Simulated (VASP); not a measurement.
A run of VASP 6.6.1 is set up as follows.

The input INCAR:

```
SYSTEM = CdO
ALGO = Normal ; EDIFF = 1E-6
ENCUT = 700 ; GGA = RE
GGA_COMPAT = .FALSE. ; ISIF = 2
ISMEAR = -1 ; IVDW = 13
LASPH = .TRUE. ; LCHARG = .TRUE.
LELF = .TRUE. ; LREAL = .FALSE.
LVHAR = .TRUE. ; LWAVE = .FALSE.
NBANDS = 20 ; NELM = 120
PREC = Accurate ; SIGMA = 0.05
```

File KPOINTS:

```
k-points
0
G
  10 10 10
  0 0 0
```

The input POSCAR:

```
CdO
1.0
    0.0000000000      2.3650600561      2.3650600561
    2.3650600561      0.0000000000      2.3650600561
    2.3650600561      2.3650600561      0.0000000000
Cd O
1 1
Direct
    0.0000000000      0.0000000000      0.0000000000
    0.5000000000      0.5000000000      0.5000000000
```

Potentials or basis: VASP PAW PBE potentials, release 64 (Cd_sv_GW, O).

Run with:

```console
$ cat potpaw_PBE.64/Cd_sv_GW/POTCAR potpaw_PBE.64/O/POTCAR > POTCAR
$ mpirun -np 1 vasp_std > vasp.out
```

Task: What does it give for the dispersion energy per atom?

Result: -0.579 eV.

Task: Predict the pressure.

Result: -0.3 GPa.

Caveat: the PAW data sets were made with another functional, which shifts forces and pressure a little.

Timing: the revPBE+D4 single point behind this (2 atoms in its input) took 38 s of wall time on one MPI rank of AMD EPYC 7R13 (Zen 3). The host was shared with other jobs, which can slow a run.
